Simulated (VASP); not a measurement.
A run of VASP 6.6.1 is set up as follows.

The input INCAR:

```
SYSTEM = CaCu2S2
  PREC = Accurate
  ENCUT = 520
  EDIFF = 1E-6
  ISMEAR = 1
  SIGMA = 0.1
  LREAL = .FALSE.
  LASPH = .TRUE.
  NELM = 150
  ALGO = Normal
  ISIF = 2
  LWAVE = .FALSE.
  LCHARG = .FALSE.
  LMAXMIX = 4
  LDAU = .TRUE.
  LDAUTYPE = 2
  LDAUL = -1 2 -1
  LDAUU = 0 3 0
  LDAUJ = 0 0 0
  LDAUPRINT = 1
  GGA = PS
  IVDW = 12
  ISYM = 0
  NBANDS = 30
```

The input KPOINTS:

```
Automatic mesh
0
Gamma
  6 6 4
  0.5 0.5 0.5
```

Contents of POSCAR:

```
CaCu2S2
1.0
    3.9400000000      0.0000000000      0.0000000000
   -1.9700000000      3.4121400900      0.0000000000
    0.0000000000      0.0000000000      6.5230000000
Ca Cu S
1 2 2
Direct
    0.0000000000      0.0000000000      0.0000000000
    0.3333333333      0.6666666667      0.3764900000
    0.6666666667      0.3333333333      0.6235100000
    0.3333333333      0.6666666667      0.7463000000
    0.6666666667      0.3333333333      0.2537000000
```

Potentials or basis: VASP PAW PBE potentials, release 64 (Ca_sv, Cu, S).

The run is started by

```sh
$ cat potpaw_PBE.64/Ca_sv/POTCAR potpaw_PBE.64/Cu/POTCAR potpaw_PBE.64/S/POTCAR > POTCAR
$ mpirun -np 1 vasp_std > vasp.out
```

What does it give for the pressure?

-7.7 GPa.

Estimate the largest force.

0.416 eV/Å.

Forces on the atoms (eV/Å):
```
Ca   0.000  0.000  0.000
Cu   0.000  0.000  0.054
Cu   0.000  0.000 -0.054
S    0.000  0.000 -0.416
S    0.000  0.000  0.416
```

Caveat: three body term missing; the cell stands under tension; the PAW data sets were made with another functional, which shifts forces and pressure a little.

The PBEsol+D3(BJ)+U single point behind this (5 atoms in its input) took 18 min of wall time on one MPI rank of Intel Xeon 8481C. The host was shared, so the time is rough.
